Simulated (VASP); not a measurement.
# Cr (Im-3m) in VASP: notebook, part 2 of 2

VASP 6.6.1. The steps go on from the part before.

**3. Single point, LDA**

File INCAR:

```
ALGO     = Normal         # electronic algorithm
EDIFF    = 1E-6           # SCF threshold, eV
ENCUT    = 520            # plane-wave cutoff, eV
GGA      = CA             # functional
ISIF     = 2              # what is computed and relaxed
ISMEAR   = 1              # smearing method
LASPH    = True           # aspherical terms in the spheres
LCHARG   = False          # write CHGCAR
LREAL    = False          # projectors in reciprocal space
LWAVE    = False          # write WAVECAR
NBANDS   = 12             # bands
NELM     = 100            # most SCF steps
PREC     = Accurate       # precision mode
SIGMA    = 0.2            # smearing width, eV
```

File KPOINTS:

```
k-points
0
Gamma
  16 16 16
```

File POSCAR:

```
Cr
1.0
   -1.3942485114      1.3942485114      1.3942485114
    1.3942485114     -1.3942485114      1.3942485114
    1.3942485114      1.3942485114     -1.3942485114
Cr
1
Direct
    0.0000000000      0.0000000000      0.0000000000
```

Potentials or basis: VASP PAW LDA potentials, release 64 (Cr_pv).

On the command line:

```console
cat potpaw_LDA.64/Cr_pv/POTCAR > POTCAR
mpirun -np 1 vasp_std > vasp.out
```

Run time: 8.1 s. Hardware: 1 thread of Intel Xeon Platinum 8488C (Sapphire Rapids), shared host; peak memory 0.12 GiB.

Results (log left out):

```
Free energy            : -10.6305 eV
Pressure               : 0.0 GPa
Band gap on the k mesh : zero (band 6 reaches 14.42 eV, above the bottom of band 7 at 10.72 eV)
```

Levels at points of the mesh, in eV from the Fermi level:
```csv
k point,band 2,band 3,band 4,band 5,band 6,band 7,band 8,band 9,band 10,band 11
"(0.00, 0.00, 0.00)",-42.22,-42.22,-7.98,-0.98,-0.98,-0.98,1.20,1.20,5.41,22.85
"(0.50, 0.00, 0.00)",-42.58,-42.23,-4.74,-2.67,1.23,1.41,1.58,3.16,5.41,10.77
"(0.50, 0.50, 0.50)",-43.00,-43.00,-4.74,-4.74,2.72,2.72,2.72,5.41,11.24,11.24
```

Caveat: the run has no spin polarisation.

**4. Single point, LDA**

File INCAR:

```
SYSTEM = Cr
ALGO     = Normal         ! electronic algorithm
EDIFF    = 1E-7           ! SCF threshold, eV
ENCUT    = 520            ! plane-wave cutoff, eV
ISIF     = 2              ! what is computed and relaxed
ISMEAR   = 1              ! smearing method
LASPH    = .True.         ! aspherical terms in the spheres
LCHARG   = .True.         ! write CHGCAR
LELF     = .True.         ! ELF
LREAL    = .False.        ! projectors in reciprocal space
LVHAR    = .True.       
LWAVE    = .False.        ! write WAVECAR
NBANDS   = 12             ! bands
NELM     = 60             ! most SCF steps
PREC     = Accurate       ! precision mode
SIGMA    = 0.3            ! smearing width, eV
```

File KPOINTS:

```
k-points
0
Gamma
  16 16 16
  0 0 0
```

POSCAR is that of step 3.

Potentials or basis: VASP PAW LDA potentials, release 64 (Cr_pv).

On the command line:

```console
cat potpaw_LDA.64/Cr_pv/POTCAR > POTCAR
mpirun -np 1 vasp_std > vasp.out
```

OUTCAR:

```text
SYSTEM = Cr
   EDIFF = 1E-7
   ENCUT = 520
   ISIF = 2
   ISMEAR = 1
   LASPH = .True.
   LREAL = .False.
   NELM = 60
   PREC = Accurate

 ion  position               nearest neighbor table
   1  0.000  0.000  0.000-

  LATTYP: Found a body centered cubic cell.
 ALAT       =     2.7884970228

  Lattice vectors:

 A1 = (  -1.3942485114,   1.3942485114,   1.3942485114)
 A2 = (   1.3942485114,  -1.3942485114,   1.3942485114)
 A3 = (   1.3942485114,   1.3942485114,  -1.3942485114)

Analysis of symmetry for initial positions (statically):
=====================================================================
 Subroutine PRICEL returns:
 Original cell was already a primitive cell.

 Routine SETGRP: Setting up the symmetry group for a
 body centered cubic supercell.

 Subroutine GETGRP returns: Found 48 space group operations
 (whereof 48 operations were pure point group operations)
 out of a pool of 48 trial point group operations.

The static configuration has the point symmetry O_h .

[... 167 lines left out ...]
  band No.  band energies     occupation
      1     -30.5168      2.00000
      2     -30.5168      2.00000
      3     -30.5168      2.00000
      4       3.7268      2.00000
      5      10.7222      2.00003
      6      10.7222      2.00003
      7      10.7222      2.00003
      8      12.8998     -0.00000
      9      12.8998     -0.00000
     10      17.1115     -0.00000
     11      34.5533      0.00000
     12      34.5533      0.00000
[... 331 lines left out ...]
 k-point    24 :       0.2500    0.1875    0.0000
  band No.  band energies     occupation
      1     -31.4161      2.00000
      2     -30.8803      2.00000
      3     -30.6137      2.00000
      4       7.8045      2.00000
      5       9.2966      2.00000
      6      10.0142      2.00000
      7      12.5518     -0.00061
      8      13.4028     -0.00000
      9      15.2735     -0.00000
     10      17.1111     -0.00000
     11      26.2885      0.00000
     12      27.9198      0.00000

 [... further k-points ...]

------------------------ aborting loop because EDIFF is reached ----------------------------------------

  FORCE on cell =-STRESS in cart. coord.  units (eV):
  Direction    XX          YY          ZZ          XY          YZ          ZX
  --------------------------------------------------------------------------------------
  -------------------------------------------------------------------------------------
  Total       -0.0065766     -0.0065766     -0.0065766     -0.0000000     -0.0000000      0.0000000
  in kB       -0.9719156     -0.9719156     -0.9719156     -0.0000000     -0.0000000      0.0000000
  external PRESSURE =      -0.9719156 kB  Pullay stress =       0.0000000 kB

 VOLUME and BASIS-vectors are now :
 -----------------------------------------------------------------------------
  energy-cutoff  :      520.00
  volume of cell :       10.84
      direct lattice vectors                 reciprocal lattice vectors
    -1.394248511  1.394248511  1.394248511     0.000000000  0.358616126  0.358616126
     1.394248511 -1.394248511  1.394248511     0.358616126  0.000000000  0.358616126
     1.394248511  1.394248511 -1.394248511     0.358616126  0.358616126  0.000000000

 POSITION                                       TOTAL-FORCE (eV/Angst)
 -----------------------------------------------------------------------------------
      0.00000      0.00000      0.00000         0.000000      0.000000      0.000000
 -----------------------------------------------------------------------------------
    total drift:                               -0.000000      0.000000      0.000000

  FREE ENERGIE OF THE ION-ELECTRON SYSTEM (eV)
  ---------------------------------------------------
  free  energy   TOTEN  =       -10.6301176376 eV

  energy  without entropy=      -10.6334149028  energy(sigma->0) =      -10.63121673
```

OSZICAR:

```text
N       E                     dE             d eps       ncg     rms          rms(c)
DAV:   1     0.772060061741E+02    0.77206E+02   -0.70811E+03  3532   0.122E+03
DAV:   2    -0.111385185966E+02   -0.88345E+02   -0.85150E+02  3556   0.297E+02
DAV:   3    -0.122911922167E+02   -0.11527E+01   -0.11489E+01  3800   0.406E+01
DAV:   4    -0.122969690124E+02   -0.57768E-02   -0.57767E-02  3744   0.285E+00
DAV:   5    -0.122970376882E+02   -0.68676E-04   -0.68675E-04  3720   0.287E-01    0.119E+01
DAV:   6    -0.106719791283E+02    0.16251E+01   -0.41121E+00  3612   0.349E+01    0.148E+00
DAV:   7    -0.106447792740E+02    0.27200E-01   -0.48149E-02  3544   0.304E+00    0.800E-01
DAV:   8    -0.106301050305E+02    0.14674E-01   -0.37664E-03  3772   0.995E-01    0.872E-02
DAV:   9    -0.106301152984E+02   -0.10268E-04   -0.40983E-04  3512   0.324E-01    0.177E-02
DAV:  10    -0.106301174077E+02   -0.21093E-05   -0.10704E-05  3848   0.584E-02    0.528E-03
DAV:  11    -0.106301176433E+02   -0.23560E-06   -0.32178E-07  3568   0.741E-03    0.763E-04
DAV:  12    -0.106301176376E+02    0.56468E-08   -0.17076E-08  1868   0.232E-03
   1 F= -.10630118E+02 E0= -.10631217E+02  d E =0.329727E-02
```

Run time: 8.9 s. Hardware: 1 thread of Intel Xeon Platinum 8488C (Sapphire Rapids), shared host; peak memory 0.12 GiB.

Results:

| Quantity | Value |
| --- | --- |
| Free energy | -10.6301 eV |
| Pressure | -0.1 GPa |
| Band gap on the k mesh | zero (band 6 reaches 14.42 eV, above the bottom of band 7 at 10.72 eV) |

Caveat: the run has no spin polarisation. Spin polarisation is off, so any magnetic state and its effect on volume and gap are missing.

**5. Overview**

| smearing | gap on the mesh (eV) | pressure (GPa) |
| --- | --- | --- |
| methfessel-paxton 0.1 eV | none | 0.0 |
| methfessel-paxton 0.2 eV | none | 0.0 |
| methfessel-paxton 0.3 eV | none | -0.1 |

Alike in all rows: task single point; level LDA; potentials or basis VASP PAW LDA potentials, release 64 (Cr_pv); no spin polarisation; cell as given; k mesh 16 × 16 × 16; cutoff (eV) 520.

Every run on the cell as given and a fine mesh finds a metal.

Caveats: the run has no spin polarisation.

Total energies depend on the potentials used, so only differences within one code and one set of settings carry meaning.
